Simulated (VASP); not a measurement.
# Co4Si7 (a cell with a defect) in VASP: relaxation of the atoms with PBE

Aim: the relaxation of the atoms of Co4Si7 (a cell with a defect) with PBE.

Everything below comes from runs of VASP 6.6.1. Logs are shortened: lines on timing, memory, paths and dates and some standing lists are left out, and cuts for length are marked.

## Step 1: The cell of the first run

The cell holds a defect, 11 atoms: a = 5.360 Å, b = 5.360 Å, c = 5.360 Å, α = 90.00°, β = 90.00°, γ = 90.00°.

## Step 2: Relaxation of the atoms, PBE

Contents of INCAR:

```
SYSTEM = Co4Si7
  ALGO = Normal
  EDIFF = 1E-7
  EDIFFG = -0.02
  ENCUT = 520
  GGA = PE
  GGA_COMPAT = .False.
  IBRION = 2
  ISIF = 2
  ISMEAR = 1
  LASPH = .True.
  LCHARG = .False.
  LREAL = .False.
  LWAVE = .False.
  NELM = 120
  NELMIN = 4
  NSW = 90
  PREC = Accurate
  SIGMA = 0.1
```

Contents of KPOINTS:

```
k-points
0
Gamma
  3 3 3
  0 0 0
```

Contents of POSCAR:

```
Co4Si7
1.0
    5.3602887400      0.0000000000      0.0000000000
    0.0000000000      5.3602887400      0.0000000000
    0.0000000000      0.0000000000      5.3602887400
Co Si
4 7
Direct
    0.0000000000      0.0000000000      0.0000000000
    0.0000000000      0.5000000000      0.5000000000
    0.5000000000      0.0000000000      0.5000000000
    0.5000000000      0.5000000000      0.0000000000
    0.2500000000      0.2500000000      0.7500000000
    0.2500000000      0.7500000000      0.2500000000
    0.7500000000      0.2500000000      0.2500000000
    0.2500000000      0.2500000000      0.2500000000
    0.2500000000      0.7500000000      0.7500000000
    0.7500000000      0.2500000000      0.7500000000
    0.7500000000      0.7500000000      0.2500000000
```

Potentials or basis: VASP PAW PBE potentials, release 64 (Co, Si).

The run is started by

```sh
> cat potpaw_PBE.64/Co/POTCAR potpaw_PBE.64/Si/POTCAR > POTCAR
> mpirun -np 1 vasp_std > vasp.out
```

OUTCAR:

```text
SYSTEM = Co4Si7
   EDIFF = 1E-7
   EDIFFG = -0.02
   ENCUT = 520
   GGA = PE
   IBRION = 2
   ISIF = 2
   ISMEAR = 1
   LASPH = .True.
   LREAL = .False.
   NELM = 120
   NELMIN = 4
   NSW = 90
   PREC = Accurate

 ion  position               nearest neighbor table
   1  0.000  0.000  0.000-   5 2.32   6 2.32   7 2.32   8 2.32   9 2.32  10 2.32  11 2.32
   2  0.000  0.500  0.500-   5 2.32   6 2.32   7 2.32   8 2.32   9 2.32  10 2.32  11 2.32
   3  0.500  0.000  0.500-   5 2.32   6 2.32   7 2.32   8 2.32   9 2.32  10 2.32  11 2.32
   4  0.500  0.500  0.000-   5 2.32   6 2.32   7 2.32   8 2.32   9 2.32  10 2.32  11 2.32
   5  0.250  0.250  0.750-   1 2.32   2 2.32   3 2.32   4 2.32   8 2.68   9 2.68  10 2.68   8 2.68
                             9 2.68  10 2.68
   6  0.250  0.750  0.250-   1 2.32   2 2.32   3 2.32   4 2.32   8 2.68   9 2.68  11 2.68   9 2.68
                             8 2.68  11 2.68
   7  0.750  0.250  0.250-   1 2.32   2 2.32   3 2.32   4 2.32   8 2.68  10 2.68  11 2.68  10 2.68
                            11 2.68   8 2.68
   8  0.250  0.250  0.250-   1 2.32   2 2.32   3 2.32   4 2.32   5 2.68   6 2.68   7 2.68   5 2.68
                             6 2.68   7 2.68
   9  0.250  0.750  0.750-   1 2.32   2 2.32   3 2.32   4 2.32   5 2.68   6 2.68   6 2.68   5 2.68

  10  0.750  0.250  0.750-   1 2.32   2 2.32   3 2.32   4 2.32   5 2.68   7 2.68   7 2.68   5 2.68

  11  0.750  0.750  0.250-   1 2.32   2 2.32   3 2.32   4 2.32   6 2.68   7 2.68   7 2.68   6 2.68

  LATTYP: Found a simple cubic cell.
 ALAT       =     5.3602887400

  Lattice vectors:

 A1 = (   5.3602887400,   0.0000000000,   0.0000000000)
 A2 = (   0.0000000000,   5.3602887400,   0.0000000000)
 A3 = (   0.0000000000,   0.0000000000,   5.3602887400)

Analysis of symmetry for initial positions (statically):
=====================================================================
 Subroutine PRICEL returns:
 Original cell was already a primitive cell.

 Routine SETGRP: Setting up the symmetry group for a
 simple cubic supercell.

 Subroutine GETGRP returns: Found 24 space group operations
 (whereof  6 operations were pure point group operations)
 out of a pool of 48 trial point group operations.

The static configuration has the point symmetry C_3v.
 The point group associated with its full space group is T_d .

Analysis of symmetry for dynamics (positions and initial velocities):
=====================================================================
 Subroutine PRICEL returns:
 Original cell was already a primitive cell.

 Routine SETGRP: Setting up the symmetry group for a
 simple cubic supercell.

 Subroutine GETGRP returns: Found 24 space group operations
 (whereof  6 operations were pure point group operations)
 out of a pool of 48 trial point group operations.

The dynamic configuration has the point symmetry C_3v.
 The point group associated with its full space group is T_d .

 Subroutine INISYM returns: Found 24 space group operations
 (whereof  6 operations are pure point group operations),
 and found     1 'primitive' translations

----------------------------------------------------------------------------------------

                                     Primitive cell

  volume of cell :     154.0155

  direct lattice vectors                    reciprocal lattice vectors
     5.360288740  0.000000000  0.000000000     0.186557114  0.000000000  0.000000000
     0.000000000  5.360288740  0.000000000     0.000000000  0.186557114  0.000000000
     0.000000000  0.000000000  5.360288740     0.000000000  0.000000000  0.186557114

  length of vectors
     5.360288740  5.360288740  5.360288740     0.186557114  0.186557114  0.186557114

  position of ions in fractional coordinates (direct lattice)
     0.000000000  0.000000000  0.000000000
     0.000000000  0.500000000  0.500000000
     0.500000000  0.000000000  0.500000000
     0.500000000  0.500000000  0.000000000
     0.250000000  0.250000000  0.750000000
     0.250000000  0.750000000  0.250000000
     0.750000000  0.250000000  0.250000000
     0.250000000  0.250000000  0.250000000
     0.250000000  0.750000000  0.750000000
     0.750000000  0.250000000  0.750000000
     0.750000000  0.750000000  0.250000000

  ion indices of the primitive-cell ions
   primitive index   ion index
                 1           1
                 2           2
                 3           3
                 4           4
                 5           5
                 6           6
                 7           7
                 8           8
                 9           9
                10          10
                11          11

----------------------------------------------------------------------------------------

 KPOINTS: k-points

Automatic generation of k-mesh.
 Grid dimensions read from file:
 generate k-points for:    3    3    3

 Generating k-lattice:

  Cartesian coordinates                     Fractional coordinates (reciprocal lattice)
     0.062185705  0.000000000  0.000000000     0.333333333  0.000000000  0.000000000
     0.000000000  0.062185705  0.000000000     0.000000000  0.333333333  0.000000000
     0.000000000  0.000000000  0.062185705     0.000000000  0.000000000  0.333333333

  Length of vectors
     0.062185705  0.062185705  0.062185705

  Shift w.r.t. Gamma in fractional coordinates (k-lattice)
     0.000000000  0.000000000  0.000000000

 Subroutine IBZKPT returns following result:
 ===========================================

 Found      4 irreducible k-points:

 Following reciprocal coordinates:
            Coordinates               Weight
  0.000000  0.000000  0.000000      1.000000
  0.333333  0.000000  0.000000      6.000000
  0.333333  0.333333  0.000000     12.000000
  0.333333  0.333333  0.333333      8.000000
   k-points           NKPTS =      4   k-points in BZ     NKDIM =      4   number of bands    NBANDS=     38
   number of dos      NEDOS =    301   number of ions     NIONS =     11
   total plane-waves  NPLWV =  64000
   dimension x,y,z NGX =    40 NGY =   40 NGZ =   40
   dimension x,y,z NGXF=    80 NGYF=   80 NGZF=   80
   ions per type =               4   7
   NGX,Y,Z   is equivalent  to a cutoff of  12.41, 12.41, 12.41 a.u.
   NGXF,Y,Z  is equivalent  to a cutoff of  24.81, 24.81, 24.81 a.u.
 SYSTEM =  Co4Si7
   PREC   = accura    normal or accurate (medium, high low for compatibility)
   ISTART =      0    job   : 0-new  1-cont  2-samecut
   ICHARG =      2    charge: 1-file 2-atom 10-const
   ISPIN  =      1    spin polarized calculation?
   LNONCOLLINEAR =      F non collinear calculations
   LSORBIT =      F    spin-orbit coupling
   LASPH  =      T    aspherical Exc in radial PAW
   ENCUT  =  520.0 eV  38.22 Ry    6.18 a.u.   9.97  9.97  9.97*2*pi/ulx,y,z
   NELM   =    120;   NELMIN=  4; NELMDL= -5     # of ELM steps
   EDIFF  = 0.1E-06   stopping-criterion for ELM
   LREAL  =      F    real-space projection
   EDIFFG = -.2E-01   stopping-criterion for IOM
   NSW    =     90    number of steps for IOM
   IBRION =      2    ionic relax: 0-MD 1-quasi-New 2-CG
   NFREE  =      1    steps in history (QN), initial steepest desc. (CG)
   ISIF   =      2    stress and relaxation
   ISYM   =      2    0-nonsym 1-usesym 2-fastsym
   POTIM  = 0.5000    time-step for ionic-motion
   TEBEG  =    0.0;   TEEND  =   0.0 temperature during run
   PSTRESS=    0.0 pullay stress
   NELECT =      64.0000    total number of electrons
   NUPDOWN=      -1.0000    fix difference up-down
   EMIN   =  10.00;   EMAX   =-10.00  energy-range for DOS
   EFERMI =   0.00;   METHOD = LEGACY
   ISMEAR =     1;   SIGMA  =   0.10  broadening in eV -4-tet -1-fermi 0-gaus
   EFERMI_NEDOS =   21; number of points for ismear=-14 and -15
   IALGO  =     38    algorithm
   IMIX   =      4    mixing-type and parameters
     AMIX     =   0.40;   BMIX     =  1.00
     AMIX_MAG =   1.60;   BMIX_MAG =  1.00
  volume/ion in A,a.u.               =      14.00        94.49
  Fermi-wavevector in a.u.,A,eV,Ry     =   1.221650  2.308583 20.305710  1.492428
  Thomas-Fermi vector in A             =   2.356824
   LORBIT       =      0    0 simple, 1 ext, 2 COOP (PROOUT), +10 PAW based schemes
   GGA     = PE    functional components
   LHFCALC =     F    Hartree Fock is set to
   AEXX    =    0.0000 exact exchange contribution
   IVDW    =     0    specifies the selected vdW correction
   LEPSILON=     F    determine dielectric tensor
   LRPA    =     F    only Hartree local field effects (RPA)
 conjugate gradient relaxation of ions
 non-spin polarized calculation
 Methfessel and Paxton  Order N= 1 SIGMA  =   0.10
  energy-cutoff  :      520.00
  volume of cell :      154.02
 maximum number of plane-waves:      4160
 NGX is ok and might be reduce to    40
   NGX = 19   NGY = 19   NGZ = 19

--------------------------------------- Ionic step        1  -------------------------------------------

 number of electron      63.9999981 magnetization

 Free energy of the ion-electron system (eV)
  ---------------------------------------------------
  ext. energy  EPLUGINS =         0.00000000
  ---------------------------------------------------
  free energy    TOTEN  =       -68.97551725 eV

  energy without entropy =      -68.95874599  energy(sigma->0) =      -68.96992683

------------------------ aborting loop because EDIFF is reached ----------------------------------------

  FORCE on cell =-STRESS in cart. coord.  units (eV):
  Direction    XX          YY          ZZ          XY          YZ          ZX
  --------------------------------------------------------------------------------------
  -------------------------------------------------------------------------------------
  Total       -2.5112668     -2.5112668     -2.5112668      0.0000000      0.0000000      0.0000000
  in kB      -26.1239527    -26.1239527    -26.1239527      0.0000000      0.0000000      0.0000000
  external PRESSURE =     -26.1239527 kB  Pullay stress =       0.0000000 kB

 VOLUME and BASIS-vectors are now :
 -----------------------------------------------------------------------------
  energy-cutoff  :      520.00
  volume of cell :      154.02
      direct lattice vectors                 reciprocal lattice vectors
     5.360288740  0.000000000  0.000000000     0.186557114  0.000000000  0.000000000
     0.000000000  5.360288740  0.000000000     0.000000000  0.186557114  0.000000000
     0.000000000  0.000000000  5.360288740     0.000000000  0.000000000  0.186557114
[... 48 lines left out ...]
      5.35935      5.35935      5.35935        -0.014542     -0.014542     -0.014542
      5.35935      2.68109      2.68109        -0.014542      0.014542      0.014542
      2.68109      5.35935      2.68109         0.014542     -0.014542      0.014542
      2.68109      2.68109      5.35935         0.014542      0.014542     -0.014542
      1.34007      1.34007      4.02022         0.000000     -0.000000      0.000000
      1.34007      4.02022      1.34007         0.000000     -0.000000      0.000000
      4.02022      1.34007      1.34007         0.000000     -0.000000      0.000000
      1.34007      1.34007      1.34007         0.000000     -0.000000      0.000000
      1.34007      4.02022      4.02022         0.000000     -0.000000      0.000000
      4.02022      1.34007      4.02022         0.000000     -0.000000      0.000000
      4.02022      4.02022      1.34007         0.000000     -0.000000      0.000000
 -----------------------------------------------------------------------------------
    total drift:                               -0.000000     -0.000000     -0.000000

  FREE ENERGIE OF THE ION-ELECTRON SYSTEM (eV)
  ---------------------------------------------------
  free  energy   TOTEN  =       -68.9757067108 eV

  energy  without entropy=      -68.9591433065  energy(sigma->0) =      -68.97018558

--------------------------------------- Ionic step        3  -------------------------------------------

 number of electron      63.9999982 magnetization

 Free energy of the ion-electron system (eV)
  ---------------------------------------------------
  ext. energy  EPLUGINS =         0.00000000
  ---------------------------------------------------
  free energy    TOTEN  =       -68.97592813 eV

  energy without entropy =      -68.96016218  energy(sigma->0) =      -68.97067281

 E-fermi :   8.7353     XC(G=0): -11.2802

 val. band max:        8.7327880984   @ k =   0.3333   0.3333   0.0000
 cond. band min:       8.8338477155   @ k =   0.3333   0.3333   0.3333
 fundamental gap:      0.1010596170
 Fermi energy:         8.7352915973

 k-point     1 :       0.0000    0.0000    0.0000
  band No.  band energies     occupation
      1      -3.8588      2.00000
      2      -0.1061      2.00000
      3      -0.1061      2.00000
      4       0.9158      2.00000
      5       2.0394      2.00000
      6       2.0394      2.00000
[... 175 lines left out ...]
 POSITION                                       TOTAL-FORCE (eV/Angst)
 -----------------------------------------------------------------------------------
      5.35661      5.35661      5.35661         0.000329      0.000329      0.000329
      5.35661      2.68383      2.68383         0.000329     -0.000329     -0.000329
      2.68383      5.35661      2.68383        -0.000329      0.000329     -0.000329
      2.68383      2.68383      5.35661        -0.000329     -0.000329      0.000329
      1.34007      1.34007      4.02022         0.000000     -0.000000     -0.000000
      1.34007      4.02022      1.34007        -0.000000     -0.000000     -0.000000
      4.02022      1.34007      1.34007        -0.000000     -0.000000     -0.000000
      1.34007      1.34007      1.34007        -0.000000      0.000000     -0.000000
      1.34007      4.02022      4.02022        -0.000000     -0.000000     -0.000000
      4.02022      1.34007      4.02022         0.000000      0.000000     -0.000000
      4.02022      4.02022      1.34007         0.000000     -0.000000     -0.000000
 -----------------------------------------------------------------------------------
    total drift:                               -0.000000     -0.000000     -0.000000

  FREE ENERGIE OF THE ION-ELECTRON SYSTEM (eV)
  ---------------------------------------------------
  free  energy   TOTEN  =       -68.9759281311 eV

  energy  without entropy=      -68.9601621757  energy(sigma->0) =      -68.97067281

 reached required accuracy - stopping structural energy minimisation
```

It took 96 s on 1 thread of Oxide Virtual Turin-like, shared host; peak memory 0.2 GiB.

Results:

* Free energy: -68.9759 eV
* Energy gained by relaxing: 0.0 meV/atom
* Ionic steps: 3
* Pressure after relaxing: -2.7 GPa
* Band gap on the k mesh: zero (bands 32 and 33 overlap by 0.96 eV)

Step by step:
| step | energy change (eV) | largest force (eV/Å) | pressure (GPa) |
| --- | --- | --- | --- |
| 1 | 0.0000 | 0.0339 | -2.61 |
| 2 | -0.0002 | 0.0252 | -2.64 |
| 3 | -0.0004 | 0.0006 | -2.74 |

Final structure:
```yaml
crystal:
  lattice:
    - [5.36029, 0.00000, 0.00000]
    - [0.00000, 5.36029, 0.00000]
    - [0.00000, 0.00000, 5.36029]
  atoms:
    - { symbol: Co, position: [0.99931, 0.99931, 0.99931] }
    - { symbol: Co, position: [0.99931, 0.50069, 0.50069] }
    - { symbol: Co, position: [0.50069, 0.99931, 0.50069] }
    - { symbol: Co, position: [0.50069, 0.50069, 0.99931] }
    - { symbol: Si, position: [0.25000, 0.25000, 0.75000] }
    - { symbol: Si, position: [0.25000, 0.75000, 0.25000] }
    - { symbol: Si, position: [0.75000, 0.25000, 0.25000] }
    - { symbol: Si, position: [0.25000, 0.25000, 0.25000] }
    - { symbol: Si, position: [0.25000, 0.75000, 0.75000] }
    - { symbol: Si, position: [0.75000, 0.25000, 0.75000] }
    - { symbol: Si, position: [0.75000, 0.75000, 0.25000] }
```

Caveat: the k points lie up to 0.39 Å⁻¹ apart, too coarse for converged energies and pressures of a metal; the run has no spin polarisation. Spin polarisation is off, so any magnetic state and its effect on volume and gap are missing.

The gap in the log of VASP goes by the Fermi energy; the results here count the filled bands.